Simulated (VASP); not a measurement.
# MgS (P6_3mc) in VASP: settings compared

Aim: see how the results for MgS move with the level of theory and the settings. Levels: PBE, r2SCAN. Tasks: single point.

Everything below comes from runs of VASP 6.6.1. Logs are shortened: lines on timing, memory, paths and dates and some standing lists are left out, and cuts for length are marked.

### 1 The cell of the first run

It takes space group P6_3mc (No. 186, hexagonal). The conventional cell has a = 4.029 Å, b = 4.029 Å, c = 6.454 Å, α = 90.00°, β = 90.00°, γ = 120.00°. Within 3.2 Å of Mg (site symmetry 3m) lie 4 S at 2.45 to 2.46 Å. Within 3.2 Å of S (site symmetry 3m) lie 4 Mg at 2.45 to 2.46 Å.

### 2 Single point, PBE

INCAR

```
SYSTEM = MgS
  ALGO = Normal
  EDIFF = 1E-6
  ENCUT = 520
  GGA = PE
  ISIF = 2
  ISMEAR = -1
  LASPH = .TRUE.
  LCHARG = .FALSE.
  LREAL = .FALSE.
  LWAVE = .FALSE.
  NBANDS = 16
  NELM = 60
  PREC = Accurate
  SIGMA = 0.02
```

KPOINTS

```
k-points
0
G
  12 12 4
  0 0 0
```

POSCAR

```
MgS
1.0
    4.0286648135      0.0000000000      0.0000000000
   -2.0143324067      3.4889260718      0.0000000000
    0.0000000000      0.0000000000      6.4542161908
Mg S
2 2
Direct
    0.6666666667      0.3333333333      0.4971196674
    0.3333333333      0.6666666667      0.9971196674
    0.3333333333      0.6666666667      0.3778793326
    0.6666666667      0.3333333333      0.8778793326
```

Potentials or basis: VASP PAW PBE potentials, release 64 (Mg, S).

Started as:

```console
cat potpaw_PBE.64/Mg/POTCAR potpaw_PBE.64/S/POTCAR > POTCAR
mpirun -np 1 vasp_std > vasp.out
```

OUTCAR:

```text
SYSTEM = MgS
   EDIFF = 1E-6
   ENCUT = 520
   GGA = PE
   ISIF = 2
   ISMEAR = -1
   LASPH = .TRUE.
   LREAL = .FALSE.
   NELM = 60
   PREC = Accurate

 ion  position               nearest neighbor table
   1  0.667  0.333  0.497-   3 2.45   3 2.45   3 2.45   4 2.46
   2  0.333  0.667  0.997-   4 2.45   4 2.45   4 2.45   3 2.46
   3  0.333  0.667  0.378-   1 2.45   1 2.45   1 2.45   2 2.46
   4  0.667  0.333  0.878-   2 2.45   2 2.45   2 2.45   1 2.46

  LATTYP: Found a hexagonal cell.
 ALAT       =     4.0286648135
 C/A-ratio  =     1.6020732649

  Lattice vectors:

 A1 = (   4.0286648135,   0.0000000000,   0.0000000000)
 A2 = (  -2.0143324067,   3.4889260718,   0.0000000000)
 A3 = (   0.0000000000,   0.0000000000,   6.4542161908)

Analysis of symmetry for initial positions (statically):
=====================================================================
 Subroutine PRICEL returns:
 Original cell was already a primitive cell.

 Routine SETGRP: Setting up the symmetry group for a
 hexagonal supercell.

 Subroutine GETGRP returns: Found 12 space group operations
 (whereof  6 operations were pure point group operations)
 out of a pool of 24 trial point group operations.

The static configuration has the point symmetry C_3v.
 The point group associated with its full space group is C_6v.

Analysis of symmetry for dynamics (positions and initial velocities):
=====================================================================
 Subroutine PRICEL returns:
 Original cell was already a primitive cell.

 Routine SETGRP: Setting up the symmetry group for a
 hexagonal supercell.

 Subroutine GETGRP returns: Found 12 space group operations
 (whereof  6 operations were pure point group operations)
 out of a pool of 24 trial point group operations.

The dynamic configuration has the point symmetry C_3v.
 The point group associated with its full space group is C_6v.

 Subroutine INISYM returns: Found 12 space group operations
 (whereof  6 operations are pure point group operations),
 and found     1 'primitive' translations

----------------------------------------------------------------------------------------

                                     Primitive cell

  volume of cell :      90.7186

  direct lattice vectors                    reciprocal lattice vectors
     4.028664813  0.000000000  0.000000000     0.248221196  0.143310575  0.000000000
    -2.014332407  3.488926072  0.000000000     0.000000000  0.286621149  0.000000000
     0.000000000  0.000000000  6.454216191     0.000000000  0.000000000  0.154937481

  length of vectors
     4.028664813  4.028664813  6.454216191     0.286621149  0.286621149  0.154937481

  position of ions in fractional coordinates (direct lattice)
     0.666666667  0.333333333  0.497119667
     0.333333333  0.666666667  0.997119667
     0.333333333  0.666666667  0.377879333
     0.666666667  0.333333333  0.877879333

  ion indices of the primitive-cell ions
   primitive index   ion index
                 1           1
                 2           2
                 3           3
                 4           4

----------------------------------------------------------------------------------------

 KPOINTS: k-points

Automatic generation of k-mesh.
 Grid dimensions read from file:
 generate k-points for:   12   12    4

 Generating k-lattice:

  Cartesian coordinates                     Fractional coordinates (reciprocal lattice)
     0.020685100  0.011942548  0.000000000     0.083333333  0.000000000  0.000000000
     0.000000000  0.023885096  0.000000000     0.000000000  0.083333333  0.000000000
     0.000000000  0.000000000  0.038734370     0.000000000  0.000000000  0.250000000

  Length of vectors
     0.023885096  0.023885096  0.038734370

  Shift w.r.t. Gamma in fractional coordinates (k-lattice)
     0.000000000  0.000000000  0.000000000

 Subroutine IBZKPT returns following result:
 ===========================================

 Found     57 irreducible k-points:

 Following reciprocal coordinates:
            Coordinates               Weight
  0.000000  0.000000  0.000000      1.000000
  0.083333  0.000000  0.000000      6.000000
  0.166667 -0.000000  0.000000      6.000000
  0.250000  0.000000  0.000000      6.000000
  0.333333 -0.000000  0.000000      6.000000
  0.416667  0.000000  0.000000      6.000000
[... 16 lines left out ...]
  0.250000  0.000000  0.250000     12.000000
  0.333333 -0.000000  0.250000     12.000000
 [... further k-points ...]
   k-points           NKPTS =     57   k-points in BZ     NKDIM =     57   number of bands    NBANDS=     16
   number of dos      NEDOS =    301   number of ions     NIONS =      4
   total plane-waves  NPLWV =  43200
   dimension x,y,z NGX =    30 NGY =   30 NGZ =   48
   dimension x,y,z NGXF=    60 NGYF=   60 NGZF=   96
   ions per type =               2   2
   NGX,Y,Z   is equivalent  to a cutoff of  12.38, 12.38, 12.36 a.u.
   NGXF,Y,Z  is equivalent  to a cutoff of  24.76, 24.76, 24.73 a.u.
 SYSTEM =  MgS
   PREC   = accura    normal or accurate (medium, high low for compatibility)
   ISTART =      0    job   : 0-new  1-cont  2-samecut
   ICHARG =      2    charge: 1-file 2-atom 10-const
   ISPIN  =      1    spin polarized calculation?
   LNONCOLLINEAR =      F non collinear calculations
   LSORBIT =      F    spin-orbit coupling
   LASPH  =      T    aspherical Exc in radial PAW
   ENCUT  =  520.0 eV  38.22 Ry    6.18 a.u.   7.49  7.49 12.00*2*pi/ulx,y,z
   NELM   =     60;   NELMIN=  2; NELMDL= -5     # of ELM steps
   EDIFF  = 0.1E-05   stopping-criterion for ELM
   LREAL  =      F    real-space projection
   EDIFFG = 0.1E-04   stopping-criterion for IOM
   NSW    =      0    number of steps for IOM
   IBRION =     -1    ionic relax: 0-MD 1-quasi-New 2-CG
   NFREE  =      0    steps in history (QN), initial steepest desc. (CG)
   ISIF   =      2    stress and relaxation
   ISYM   =      2    0-nonsym 1-usesym 2-fastsym
   POTIM  = 0.5000    time-step for ionic-motion
   TEBEG  =    0.0;   TEEND  =   0.0 temperature during run
   PSTRESS=    0.0 pullay stress
   NELECT =      16.0000    total number of electrons
   NUPDOWN=      -1.0000    fix difference up-down
   EMIN   =  10.00;   EMAX   =-10.00  energy-range for DOS
   EFERMI =   0.00;   METHOD = LEGACY
   ISMEAR =    -1;   SIGMA  =   0.02  broadening in eV -4-tet -1-fermi 0-gaus
   EFERMI_NEDOS =   21; number of points for ismear=-14 and -15
   IALGO  =     38    algorithm
   IMIX   =      4    mixing-type and parameters
     AMIX     =   0.40;   BMIX     =  1.00
     AMIX_MAG =   1.60;   BMIX_MAG =  1.00
  volume/ion in A,a.u.               =      22.68       153.05
  Fermi-wavevector in a.u.,A,eV,Ry     =   0.918085  1.734928 11.468069  0.842879
  Thomas-Fermi vector in A             =   2.043126
   LORBIT       =      0    0 simple, 1 ext, 2 COOP (PROOUT), +10 PAW based schemes
   GGA     = PE    functional components
   LHFCALC =     F    Hartree Fock is set to
   AEXX    =    0.0000 exact exchange contribution
   IVDW    =     0    specifies the selected vdW correction
   LEPSILON=     F    determine dielectric tensor
   LRPA    =     F    only Hartree local field effects (RPA)
 non-spin polarized calculation
  energy-cutoff  :      520.00
  volume of cell :       90.72
 maximum number of plane-waves:      2464
 NGX is ok and might be reduce to    30

 number of electron      16.0000003 magnetization

 Free energy of the ion-electron system (eV)
  ---------------------------------------------------
  ext. energy  EPLUGINS =         0.00000000
  ---------------------------------------------------
  free energy    TOTEN  =       -16.97644250 eV

  energy without entropy =      -16.97644250  energy(sigma->0) =      -16.97644250

 E-fermi :   1.5375     XC(G=0):  -8.3814

 val. band max:        1.1600251930   @ k =   0.0000   0.0000   0.0000
 cond. band min:       4.6249680495   @ k =   0.0000   0.0000   0.0000
 fundamental gap:      3.4649428565
 Fermi energy:         1.5375130188

 k-point     1 :       0.0000    0.0000    0.0000
  band No.  band energies     occupation
      1     -10.2142      2.00000
      2      -9.4931      2.00000
      3      -2.0399      2.00000
      4       0.6370      2.00000
      5       0.6370      2.00000
      6       1.0476      2.00000
[... 8 lines left out ...]
     15       9.7054      0.00000
     16      10.2915      0.00000

 k-point     2 :       0.0833    0.0000    0.0000
  band No.  band energies     occupation
      1     -10.1797      2.00000
      2      -9.4756      2.00000
      3      -1.9856      2.00000
      4       0.4146      2.00000
      5       0.5774      2.00000
      6       0.7991      2.00000
[... 8 lines left out ...]
     15       9.8588      0.00000
     16       9.9347      0.00000

 k-point     3 :       0.1667   -0.0000    0.0000
  band No.  band energies     occupation
      1     -10.0813      2.00000
      2      -9.4287      2.00000
      3      -1.8274      2.00000
      4      -0.1249      2.00000
      5       0.2622      2.00000
      6       0.4318      2.00000
[... 8 lines left out ...]
     15       9.8192      0.00000
     16       9.9276      0.00000

 k-point     4 :       0.2500    0.0000    0.0000
  band No.  band energies     occupation
      1      -9.9342      2.00000
      2      -9.3690      2.00000
      3      -1.5837      2.00000
      4      -0.7430      2.00000
      5      -0.3100      2.00000
      6       0.2590      2.00000
[... 8 lines left out ...]
     15       9.8535      0.00000
     16      10.3590      0.00000
[... 324 lines left out ...]
 k-point    22 :       0.1667   -0.0000    0.2500
  band No.  band energies     occupation
      1      -9.9962      2.00000
      2      -9.5367      2.00000
      3      -1.5553      2.00000
      4      -0.1572      2.00000
      5       0.0814      2.00000
      6       0.5046      2.00000
[... 8 lines left out ...]
     15       9.8955      0.00000
     16       9.9452      0.00000

 k-point    23 :       0.2500    0.0000    0.2500
  band No.  band energies     occupation
      1      -9.8587      2.00000
      2      -9.4601      2.00000
      3      -1.4887      2.00000
      4      -0.7104      2.00000
      5      -0.3333      2.00000
      6       0.3418      2.00000
[... 8 lines left out ...]
     15       9.9818      0.00000
     16      10.4535      0.00000

 k-point    24 :       0.3333   -0.0000    0.2500
  band No.  band energies     occupation
      1      -9.7036      2.00000
      2      -9.3892      2.00000
      3      -1.6129      2.00000
      4      -1.1621      2.00000
      5      -0.4807      2.00000
      6       0.1959      2.00000
[... 8 lines left out ...]
     15      10.1669      0.00000
     16      11.2372      0.00000

 [... further k-points ...]

------------------------ aborting loop because EDIFF is reached ----------------------------------------

  FORCE on cell =-STRESS in cart. coord.  units (eV):
  Direction    XX          YY          ZZ          XY          YZ          ZX
  --------------------------------------------------------------------------------------
  -------------------------------------------------------------------------------------
  Total        0.5255287      0.5255287      0.4984893      0.0000000      0.0000000      0.0000000
  in kB        9.2813380      9.2813380      8.8037963      0.0000000      0.0000000      0.0000000
  external PRESSURE =       9.1221574 kB  Pullay stress =       0.0000000 kB

 VOLUME and BASIS-vectors are now :
 -----------------------------------------------------------------------------
  energy-cutoff  :      520.00
  volume of cell :       90.72
      direct lattice vectors                 reciprocal lattice vectors
     4.028664813  0.000000000  0.000000000     0.248221196  0.143310575  0.000000000
    -2.014332407  3.488926072  0.000000000     0.000000000  0.286621149  0.000000000
     0.000000000  0.000000000  6.454216191     0.000000000  0.000000000  0.154937481

 POSITION                                       TOTAL-FORCE (eV/Angst)
 -----------------------------------------------------------------------------------
      2.01433      1.16298      3.20852        -0.000000      0.000000     -0.003467
     -0.00000      2.32595      6.43563         0.000000     -0.000000     -0.003467
     -0.00000      2.32595      2.43891        -0.000000      0.000000      0.003467
      2.01433      1.16298      5.66602        -0.000000     -0.000000      0.003467
 -----------------------------------------------------------------------------------
    total drift:                               -0.000000      0.000000      0.000499

  FREE ENERGIE OF THE ION-ELECTRON SYSTEM (eV)
  ---------------------------------------------------
  free  energy   TOTEN  =       -16.9764424990 eV

  energy  without entropy=      -16.9764424990  energy(sigma->0) =      -16.97644250
```

Run time: 47 s. Hardware: 1 thread of Intel Xeon Platinum 8488C (Sapphire Rapids), shared host; peak memory 0.23 GiB.

What came out:

* Free energy: -16.9764 eV
* Pressure: 0.9 GPa
* Largest force: 0.003 eV/Å
* Band gap on the k mesh: 3.46 eV

Forces in eV/Å, atoms in the order of the input:
```
Mg   0.000  0.000 -0.003
Mg   0.000  0.000 -0.003
S    0.000  0.000  0.003
S    0.000  0.000  0.003
```

Levels at points of the mesh, in eV from the valence-band top:
```tsv
k point	band 5	band 6	band 7	band 8	band 9	band 10	band 11	band 12
(0.00, 0.00, 0.00)	-0.52	-0.11	-0.11	0.00	3.46	4.73	7.54	7.54
(0.50, 0.00, 0.00)	-1.86	-1.19	-0.91	-0.43	4.77	5.22	5.82	7.52
(0.00, 0.00, 0.50)	-0.32	-0.32	-0.32	-0.32	4.94	4.94	7.62	7.62
(0.50, 0.00, 0.50)	-0.85	-0.85	-0.79	-0.79	4.67	4.67	6.32	6.32
```

A k mesh can miss the band edges.

### 3 Single point, r2SCAN (strain -5.0%)

POSCAR

```
MgS
1.0
    3.8252172404      0.0000000000      0.0000000000
   -1.9126086202      3.3127353052      0.0000000000
    0.0000000000      0.0000000000      6.1282782732
Mg S
2 2
Direct
    0.6666666667      0.3333333333      0.4967795878
    0.3333333333      0.6666666667      0.9967795878
    0.3333333333      0.6666666667      0.3782194122
    0.6666666667      0.3333333333      0.8782194122
```

INCAR.step1

```
PREC = Accurate ; ENCUT = 520
ISMEAR = 0 ; SIGMA = 0.01
LREAL = False ; LASPH = True
NELM = 60 ; NBANDS = 16
GGA = PE ; ALGO = Normal
EDIFF = 1E-4 ; LWAVE = True
LCHARG = False
```

INCAR.step2

```
PREC = Accurate ; ENCUT = 520
EDIFF = 1E-7 ; ISMEAR = 0
SIGMA = 0.01 ; LREAL = False
LASPH = True ; NELM = 60
ALGO = Normal ; ISIF = 2
LWAVE = False ; LCHARG = False
METAGGA = R2SCAN ; LMIXTAU = True
NBANDS = 16 ; ISTART = 1
```

KPOINTS

```
Automatic mesh
0
Gamma
  12 12 4
```

Potentials or basis: VASP PAW PBE potentials, release 64 (Mg, S).

Started as:

```console
cat potpaw_PBE.64/Mg/POTCAR potpaw_PBE.64/S/POTCAR > POTCAR
cp INCAR.step1 INCAR
mpirun -np 1 vasp_std > vasp.out
cp INCAR.step2 INCAR
mpirun -np 1 vasp_std > vasp.out
```

It took 2.6 min on 1 thread of Intel Xeon Platinum 8488C (Sapphire Rapids), shared host; peak memory 0.23 GiB.

Results (log left out):

| Quantity | Value |
| --- | --- |
| Free energy | -30.5013 eV |
| Pressure | 12.5 GPa |
| Band gap on the k mesh | 5.00 eV |

Forces in eV/Å, atoms in the order of the input:
```
Mg   0.000  0.000  0.003
Mg   0.000  0.000  0.003
S    0.000  0.000 -0.003
S    0.000  0.000 -0.003
```

Stress tensor (GPa, compression positive):
```
12.73  0.00  0.00
 0.00 12.73  0.00
 0.00  0.00 11.93
```

Levels at points of the mesh, in eV from the valence-band top:
```
           k point  band 4  band 5  band 6  band 7  band 8  band 9  band 10  band 11  band 12  band 13
(0.00, 0.00, 0.00)   -0.64   -0.64   -0.15   -0.15    0.00    5.00     5.93     8.41     8.41     9.19
(0.50, 0.00, 0.00)   -2.82   -2.25   -1.46   -1.13   -0.52    5.32     5.72     7.01     8.23     9.60
(0.00, 0.00, 0.50)   -2.21   -0.40   -0.40   -0.40   -0.40    6.36     6.36     8.52     8.52     8.52
(0.50, 0.00, 0.50)   -3.66   -1.04   -1.04   -0.96   -0.96    5.30     5.30     7.14     7.14    10.34
```

Caveat: the cell differs from its parent crystal (strain -5.0%); the cell stands under pressure; the PAW data sets were made with another functional, which shifts forces and pressure a little.

### 4 Single point, r2SCAN (biaxial xy strain -4.2%)

POSCAR

```
MgS
1.0
    3.8614752238      0.0000000000      0.0000000000
   -1.9307376119      3.3441356398      0.0000000000
    0.0000000000      0.0000000000      6.4542161908
Mg S
2 2
Direct
    0.6666666667      0.3333333333      0.5019370272
    0.3333333333      0.6666666667      1.0019370272
    0.3333333333      0.6666666667      0.3730619728
    0.6666666667      0.3333333333      0.8730619728
```

INCAR.step1

```
  ALGO = Normal
  EDIFF = 1E-4
  ENCUT = 520
  GGA = PE
  ISMEAR = 0
  LASPH = True
  LCHARG = False
  LREAL = False
  LWAVE = True
  NBANDS = 16
  NELM = 100
  PREC = Accurate
  SIGMA = 0.01
```

INCAR.step2

```
  ALGO = Normal
  EDIFF = 1E-6
  ENCUT = 520
  ISIF = 2
  ISMEAR = 0
  ISTART = 1
  LASPH = True
  LCHARG = False
  LMIXTAU = True
  LREAL = False
  LWAVE = False
  METAGGA = R2SCAN
  NBANDS = 16
  NELM = 100
  PREC = Accurate
  SIGMA = 0.01
```

KPOINTS

```
k-points
0
Gamma
  12 12 4
```

Started as:

```console
cat potpaw_PBE.64/Mg/POTCAR potpaw_PBE.64/S/POTCAR > POTCAR
cp INCAR.step1 INCAR
mpirun -np 1 vasp_std > vasp.out
cp INCAR.step2 INCAR
mpirun -np 1 vasp_std > vasp.out
```

Wall time 3 min (1 thread of Intel Xeon Platinum 8488C (Sapphire Rapids), shared host); peak memory 0.24 GiB.

The run converged. Its results:

* Free energy: -30.8004 eV
* Pressure: 5.8 GPa
* Band gap on the k mesh: 4.58 eV

Forces in eV/Å, atoms in the order of the input:
```
Mg   0.000  0.000  0.002
Mg   0.000  0.000  0.002
S    0.000  0.000 -0.002
S    0.000  0.000 -0.002
```

Stress tensor (GPa, compression positive):
```
6.55 0.00 0.00
0.00 6.55 0.00
0.00 0.00 4.22
```

Levels at points of the mesh, in eV from the valence-band top:
| k point | band 5 | band 6 | band 7 | band 8 | band 9 | band 10 | band 11 | band 12 |
| --- | --- | --- | --- | --- | --- | --- | --- | --- |
| (0.00, 0.00, 0.00) | -0.38 | -0.17 | 0.00 | 0.00 | 4.58 | 5.97 | 8.55 | 8.55 |
| (0.50, 0.00, 0.00) | -2.06 | -1.16 | -1.06 | -0.41 | 5.49 | 5.55 | 6.79 | 8.30 |
| (0.00, 0.00, 0.50) | -0.20 | -0.20 | -0.20 | -0.20 | 6.17 | 6.17 | 8.44 | 8.44 |
| (0.50, 0.00, 0.50) | -0.98 | -0.98 | -0.82 | -0.82 | 5.20 | 5.20 | 7.04 | 7.04 |

Caveat: the cell differs from its parent crystal (biaxial xy strain -4.2%); the cell stands under pressure; the PAW data sets were made with another functional, which shifts forces and pressure a little.

(Continued in part 2 of 2.)
